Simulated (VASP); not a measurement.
Input of a VASP 6.6.1 run:

INCAR

```
SYSTEM = CuO
PREC = Accurate ; ENCUT = 520
EDIFF = 1E-7 ; ISMEAR = -1
SIGMA = 0.05 ; LREAL = .False.
LASPH = .True. ; NELM = 60
ALGO = Normal ; ISIF = 2
LWAVE = .False. ; LCHARG = .False.
GGA = B5 ; ALDAX = 1.0
AGGAX = 1.0 ; AGGAC = 1.0
ALDAC = 0.0 ; NBANDS = 16
```

KPOINTS

```
Automatic mesh
0
Gamma
  11 11 11
  0 0 0
```

Contents of POSCAR:

```
CuO
1.0
    0.0000000000      2.1165600000      2.1165600000
    2.1165600000      0.0000000000      2.1165600000
    2.1165600000      2.1165600000      0.0000000000
Cu O
1 1
Direct
    0.0294977200      0.0281008700      0.9080259900
    0.4705022800      0.4718991300      0.5919740100
```

Potentials or basis: VASP PAW PBE potentials, release 64 (Cu, O).

The run is started by

```bash
$ cat potpaw_PBE.64/Cu/POTCAR potpaw_PBE.64/O/POTCAR > POTCAR
$ mpirun -np 1 vasp_std > vasp.out
```

Estimate the largest force.

1.112 eV/Å.

What does it give for the pressure?

27.2 GPa.

Stress tensor (GPa, compression positive):
```
28.77 -4.86  4.06
-4.86 27.84  3.84
 4.06  3.84 24.87
```

Caveat: the cell stands under pressure; the PAW data sets were made with another functional, which shifts forces and pressure a little; an odd number of electrons without spin polarisation forces a metal; a magnetic or distorted state may lie lower.

Timing: the BLYP single point behind this (2 atoms in its input) needed 2.1 min of wall time on one MPI rank of Intel Xeon Platinum 8375C (Ice Lake). The host was shared with other jobs, which can slow a run.
